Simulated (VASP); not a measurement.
B, 6 atoms in the cell. It takes space group I4_132 (No. 214, cubic). Conventional cell: a = 5.487 Å, b = 5.487 Å, c = 5.487 Å, α = 90.00°, β = 90.00°, γ = 90.00°. B (site symmetry 222) has 4 B at 1.68 Å within 2.2 Å. The cell was generated, and may not be a known phase.

| Item | Value |
| --- | --- |
| Program | VASP 6.6.1 |
| Task | relaxation of cell and atoms |
| Functional | PBE |
| Potentials or basis | VASP PAW PBE potentials, release 64 (B) |
| Cutoff | 500 eV |
| k mesh | 10 × 10 × 10 |
| Occupations | gaussian, width 0.1 eV |
| Spin | no spin polarisation |
| Dipole correction | no |
| Further INCAR settings | ALGO = Normal; EDIFF = 1e-07; IBRION = 2; EDIFFG = -0.01; NSW = 100; ISIF = 3 |

Potentials or basis: VASP PAW PBE potentials, release 64 (B).

The run is started by

```console
$ cat potpaw_PBE.64/B/POTCAR > POTCAR
$ mpirun -np 1 vasp_std > vasp.out
```

Hardware: 1 thread of Intel Xeon 8481C, on a shared host.

Question: Estimate the wall time of this run.

Answer: Run time: 99 s on 1 thread of Intel Xeon 8481C (shared host), peak memory 0.21 GiB. Counts: scf iterations 27, k points 47, ion steps 3.
